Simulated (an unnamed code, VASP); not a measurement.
**Os in VASP and in the unnamed code**

```
Os
1.0
     2.71752    0.00000    0.00000
    -1.35876    2.35345    0.00000
     0.00000    0.00000    4.28446
Os
2
Direct
  0.33333 0.66667 0.25000
  0.66667 0.33333 0.75000
```

Alike in both runs: task single point; functional LDA; k mesh 11 × 11 × 6; occupations fermi-dirac, width 0.1 eV; no spin polarisation.

```csv
,VASP,unnamed code
version,VASP 6.6.1,unnamed code
potentials or method,"VASP PAW LDA potentials, release 64 (Os_sv_GW), cutoff 500 eV","plane waves (420 eV) with PAW, scalar-relativistic"
valence electrons in the cell,32,32
```

```tsv
	VASP	unnamed code	unnamed code less VASP
pressure (GPa)	-0.5	0.2	+0.73
traceless stress, the component that is largest in VASP (GPa)	1.33	1.16	-0.170
```

LDA's correlation is that of Perdew and Zunger in VASP and of Perdew and Wang (1992) in the unnamed code.

Spin-orbit coupling is off throughout.

How long it took:

|  | VASP | unnamed code |
| --- | --- | --- |
| wall time | not given | 0.78 s |
| run on | 1 core | 2 threads |
| processor | Intel Xeon Platinum 8488C (Sapphire Rapids) | Arm Neoverse V2 |
| launch command | `mpirun -np 1 vasp_std > vasp.out` | `dft run input.yaml --threads 2 --pin off --max-ram 5120MiB --backend cpu --events-out ev --progress --plain --runs-dir out` |

Each run was timed once on a host shared with other jobs, which can slow it. A time includes anything else that the run computed. The unnamed code was a development build.
